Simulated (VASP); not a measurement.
Ag: single point with PBEsol

Ag:

```
Ag
1.0
     0.00000    2.02735    2.02735
     2.02735    0.00000    2.02735
     2.02735    2.02735    0.00000
Ag
1
Direct
  0.00000 0.00000 0.00000
```

| Item | Value |
| --- | --- |
| Program | VASP 6.6.1 |
| Task | single point |
| Functional | PBEsol |
| Potentials or basis | VASP PAW PBE potentials, release 64 (Ag) |
| Cutoff | 500 eV |
| k mesh | 26 × 26 × 26 |
| Occupations | gaussian, width 0.1 eV |
| Spin | no spin polarisation |
| Dipole correction | no |
| Further INCAR settings | ALGO = Normal; EDIFF = 1e-06; NBANDS = 12 |

| Item | Value |
| --- | --- |
| Pressure | -0.3 GPa |
| Band gap on the k mesh | zero (an odd number of electrons rules out a gap without spin polarisation) |

Levels at points of the mesh, in eV from the Fermi level:
```
           k point  band 3  band 4  band 5  band 6  band 7  band 8  band 9  band 10
(0.00, 0.00, 0.00)   -4.89   -4.89   -3.80   -3.80   16.00   19.71   19.71    19.71
(0.50, 0.00, 0.00)   -4.91   -2.97   -2.97   -0.56    3.68   15.23   18.01    18.01
(0.50, 0.50, 0.00)   -3.00   -2.75   -2.75    1.48    6.86   10.68   10.68    17.40
```

It took 43 s on 1 thread of Intel(R) Xeon(R) Processor (Emerald Rapids) (shared host), peak memory 0.22 GiB.

Caveat: the PAW data sets were made with another functional, which shifts forces and pressure a little.
